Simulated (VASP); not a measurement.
Here is a VASP 6.6.1 calculation.

The input POSCAR:

```
ScBiO3
1.0
    2.8565426403      1.6492256623      4.7689214561
   -2.8565426403      1.6492256623      4.7689214561
    0.0000000000     -3.2984513246      4.7689214561
Sc Bi O
2 2 6
Direct
    0.2177682498      0.2177682498      0.2177682498
    0.7177682498      0.7177682498      0.7177682498
   -0.0194429600     -0.0194429600     -0.0194429600
    0.4805570400      0.4805570400      0.4805570400
    0.4503516138      0.8804485365      0.0492995598
    0.3804485365      0.9503516138      0.5492995598
    0.9503516138      0.5492995598      0.3804485365
    0.8804485365      0.0492995598      0.4503516138
    0.0492995598      0.4503516138      0.8804485365
    0.5492995598      0.3804485365      0.9503516138
```

The input INCAR.step1:

```
ALGO = Normal
EDIFF = 1E-5
ENCUT = 660
GGA = PE
GGA_COMPAT = F
ISMEAR = 0
LASPH = T
LCHARG = F
LREAL = F
LWAVE = T
NBANDS = 55
NELM = 120
PREC = Accurate
SIGMA = 0.01
```

INCAR.step2

```
ALGO = Normal
EDIFF = 1E-6
ENCUT = 660
GGA_COMPAT = F
ISIF = 2
ISMEAR = 0
ISTART = 1
LASPH = T
LCHARG = F
LMIXTAU = T
LREAL = F
LWAVE = F
METAGGA = R2SCAN
NBANDS = 55
NELM = 120
PREC = Accurate
SIGMA = 0.01
```

Contents of KPOINTS:

```
k-points
0
Gamma
  6 6 6
```

Potentials or basis: VASP PAW PBE potentials, release 64 (Sc_sv, Bi_d, O).

Launch:

```bash
$ cat potpaw_PBE.64/Sc_sv/POTCAR potpaw_PBE.64/Bi_d/POTCAR potpaw_PBE.64/O/POTCAR > POTCAR
$ cp INCAR.step1 INCAR
$ mpirun -np 1 vasp_std > vasp.out
$ cp INCAR.step2 INCAR
$ mpirun -np 1 vasp_std > vasp.out
```

Question: Predict the pressure.

Answer: -2.9 GPa.

Question: What does it give for the largest force?

Answer: 0.901 eV/Å.

Stress tensor (GPa, compression positive):
```
-1.91  0.00  0.00
 0.00 -1.91  0.00
 0.00  0.00 -5.02
```

Caveat: the cell differs from its parent crystal (atoms displaced along a vibrational mode); the PAW data sets were made with another functional, which shifts forces and pressure a little.

Run time: the r2SCAN single point behind this (10 atoms in its input) needed 53 min of wall time on one MPI rank of Intel Xeon 8259CL. The host was shared, so the time is rough.
